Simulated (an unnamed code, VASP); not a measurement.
# ZrC in VASP and in the unnamed code

Contents of INCAR:

```
SYSTEM = ZrC
ALGO = Normal
EDIFF = 1E-7
EDIFFG = -0.01
ENCUT = 600
GGA = PS
GGA_COMPAT = .FALSE.
IBRION = 2
ISIF = 3
ISMEAR = -1
IVDW = 13
LASPH = .TRUE.
LCHARG = .FALSE.
LREAL = .FALSE.
LWAVE = .FALSE.
NELM = 120
NELMIN = 4
NSW = 60
PREC = Accurate
SIGMA = 0.05
```

The input KPOINTS:

```
k-points
0
G
  10 10 10
  0 0 0
```

File POSCAR:

```
ZrC
1.0
    0.0000000000      2.3650000000      2.3650000000
    2.3650000000      0.0000000000      2.3650000000
    2.3650000000      2.3650000000      0.0000000000
Zr C
1 1
Direct
    0.5000000000      0.5000000000      0.5000000000
    0.0000000000      0.0000000000      0.0000000000
```

Contents of input.yaml:

```yaml
crystal:
  lattice:
    - [0.0, 2.365, 2.365]
    - [2.365, 0.0, 2.365]
    - [2.365, 2.365, 0.0]
  atoms:
    - { symbol: Zr, position: [0.5, 0.5, 0.5] }
    - { symbol: C, position: [0.0, 0.0, 0.0] }
hamiltonian:
  xc: pbesol
  pseudopotentials: { kind: paw }
  dispersion: d4
kpoints:
  mp_grid: { grid: [10, 10, 10] }
scf:
  occupations: { method: fermi_dirac, width: 0.05 }
output:
  forces: true
  stress: true
relax:
  f_tol: 0.01
  max_steps: 40
  cell: { stress_tol: 0.05 }
```

Alike in both runs: task relaxation of cell and atoms; functional PBEsol; dispersion D4; k mesh 10 × 10 × 10; occupations fermi-dirac, width 0.05 eV; no spin polarisation.

|  | VASP | unnamed code |
| --- | --- | --- |
| version | VASP 6.6.1 | unnamed code |
| potentials or method | VASP PAW PBE potentials, release 64 (Zr_sv, C) | unnamed-code PAW |
| plane-wave cutoff (eV) | 600 | 420 |
| valence electrons in the cell | 16 | 16 |

VASP gave:

- relaxed volume (Å³/atom): 12.63
- relaxed length of the cell vector where the two differ most in proportion (Å): 3.294

Q: Which values does the unnamed code return?

A: Relaxed volume (Å³/atom): 12.62; relaxed length of the cell vector where the two differ most in proportion (Å): 3.292.

VASP's potentials were made for PBE, not for PBEsol.

Noted on the unnamed code's run: the plane-wave basis is chosen anew once the cell has moved, so the energies of steps on either side of that aren't comparable.

Cost of the runs:

|  | VASP | unnamed code |
| --- | --- | --- |
| wall time | not given | 5.1 s |
| run on | 1 core | 2 threads |
| processor | Intel Xeon 8259CL | Arm Neoverse V2 |
| launch command | `mpirun -np 1 vasp_std > vasp.out` | `dft run input.yaml --threads 2 --pin off --max-ram 5120MiB --backend cpu --events-out ev --progress --plain --runs-dir out` |

Each time is that of a single run on a shared host, so it is rough. The unnamed code's time covers its whole relaxation, of 8 steps. The unnamed code was a development build. These times show the scale of the cost.
